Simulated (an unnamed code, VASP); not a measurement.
One calculation of ScAl3N4, two programs

POSCAR

```
ScAl3N4
1.0
    4.8312459312     -2.7870815656     -0.0047364686
   -3.2259568634     -0.0174676097     -4.9425476815
    3.2583033716      5.6390760687     -0.0013518177
Sc Al N
2 6 8
Direct
    0.3484266500      0.0345543917      0.0011250771
    0.9406710757      0.5241862591      0.1335690181
    0.8198907668     -0.0110666080      0.2549190680
    0.3347072635      0.0012909557      0.5071964005
    0.8401458572      0.0030717450      0.7419840855
    0.4070272057      0.4913851363      0.3868667281
    0.9173747197      0.4979755752      0.6240884428
    0.4190716590      0.5131116408      0.8648762390
    0.5991169584      0.5931215113      0.1518635041
    0.1562545831      0.6199080950      0.4288839814
    0.6497939482      0.6158259062      0.6493912410
    0.1480847913      0.6175683520      0.8833521125
    0.7522873870      0.1026435873      0.0256596807
    0.2015539870      0.0963682531      0.2956718253
    0.7167365190      0.1118768037      0.5274602140
    0.2208566283      0.1321783955      0.7590923820
```

INCAR.step1

```
SYSTEM = ScAl3N4
PREC = Accurate
ENCUT = 520
ISMEAR = 0
SIGMA = 0.01
LREAL = Auto
LASPH = .TRUE.
NELM = 100
NBANDS = 54
GGA = PE
ALGO = Normal
EDIFF = 1E-4
LWAVE = .TRUE.
LCHARG = .FALSE.
KPAR = 4
```

File INCAR.step2:

```
SYSTEM = ScAl3N4
PREC = Accurate
ENCUT = 520
EDIFF = 1E-6
ISMEAR = 0
SIGMA = 0.01
LREAL = Auto
LASPH = .TRUE.
NELM = 100
ALGO = Normal
ISIF = 2
LWAVE = .FALSE.
LCHARG = .TRUE.
METAGGA = R2SCAN
LMIXTAU = .TRUE.
LVHAR = .TRUE.
NBANDS = 54
ISTART = 1
KPAR = 4
```

The input KPOINTS:

```
regular mesh
0
G
  6 6 6
  0 0 0
```

Input for the unnamed code:

```yaml
crystal:
  lattice:
    - [4.8312459312, -2.7870815656, -0.0047364686]
    - [-3.2259568634, -0.0174676097, -4.9425476815]
    - [3.2583033716, 5.6390760687, -0.0013518177]
  atoms:
    - { symbol: Sc, position: [0.34842665, 0.0345543917, 0.0011250771] }
    - { symbol: Al, position: [0.8198907668, -0.011066608, 0.254919068] }
    - { symbol: Al, position: [0.3347072635, 0.0012909557, 0.5071964005] }
    - { symbol: Al, position: [0.8401458572, 0.003071745, 0.7419840855] }
    - { symbol: Sc, position: [0.9406710757, 0.5241862591, 0.1335690181] }
    - { symbol: Al, position: [0.4070272057, 0.4913851363, 0.3868667281] }
    - { symbol: Al, position: [0.9173747197, 0.4979755752, 0.6240884428] }
    - { symbol: Al, position: [0.419071659, 0.5131116408, 0.864876239] }
    - { symbol: "N", position: [0.5991169584, 0.5931215113, 0.1518635041] }
    - { symbol: "N", position: [0.1562545831, 0.619908095, 0.4288839814] }
    - { symbol: "N", position: [0.6497939482, 0.6158259062, 0.649391241] }
    - { symbol: "N", position: [0.1480847913, 0.617568352, 0.8833521125] }
    - { symbol: "N", position: [0.752287387, 0.1026435873, 0.0256596807] }
    - { symbol: "N", position: [0.201553987, 0.0963682531, 0.2956718253] }
    - { symbol: "N", position: [0.716736519, 0.1118768037, 0.527460214] }
    - { symbol: "N", position: [0.2208566283, 0.1321783955, 0.759092382] }
basis:
  ecutwfc: 600.0
  xc_grid: 2
kpoints:
  mp_grid: { grid: [6, 6, 6] }
hamiltonian:
  xc: r2scan
  pseudopotentials: { kind: paw, paw: { folder: soft_1 } }
scf:
  occupations: { method: fixed }
output:
  forces: true
  stress: true
  eigenvalues: true
  polarization: {}
```

Change from the starting cell: polar distortion scaled by 1.00.

Alike in both runs: task single point; functional r2SCAN; k mesh 6 × 6 × 6; no spin polarisation.

|  | VASP | unnamed code |
| --- | --- | --- |
| version | VASP 6.6.1 | unnamed code |
| potentials or method | VASP PAW PBE potentials, release 64 (Sc_sv, Al, N) | scalar-relativistic, plane waves, PAW |
| plane-wave cutoff (eV) | 520 | 600 |
| occupations | gaussian, width 0.01 eV | fixed |
| valence electrons in the cell | 80 | 80 |

The unnamed code gave:

- gap on the k mesh at the Fermi level (eV): 3.90
- least direct gap on the mesh (eV): 4.23
- pressure (GPa): 0.0
- rms of the force components (eV/Å): 0.001

Which values does VASP return?

gap on the k mesh at the Fermi level (eV): 3.92; least direct gap on the mesh (eV): 4.25; pressure (GPa): 0.1; rms of the force components (eV/Å): 0.035.

VASP's potentials were made for PBE, not for r2SCAN.

Time and hardware:

- unnamed code: 41 s of wall time on 8 threads of an Intel Xeon 6975P-C (Granite Rapids), started by `dft run input.yaml --threads 8 --pin off --max-ram 24576MiB --backend cpu --events-out ev --progress --plain --runs-dir out`.

Each time is that of a single run on a host shared with other jobs, which can slow it. A run may also have computed things that aren't shown. The unnamed code was a development build.
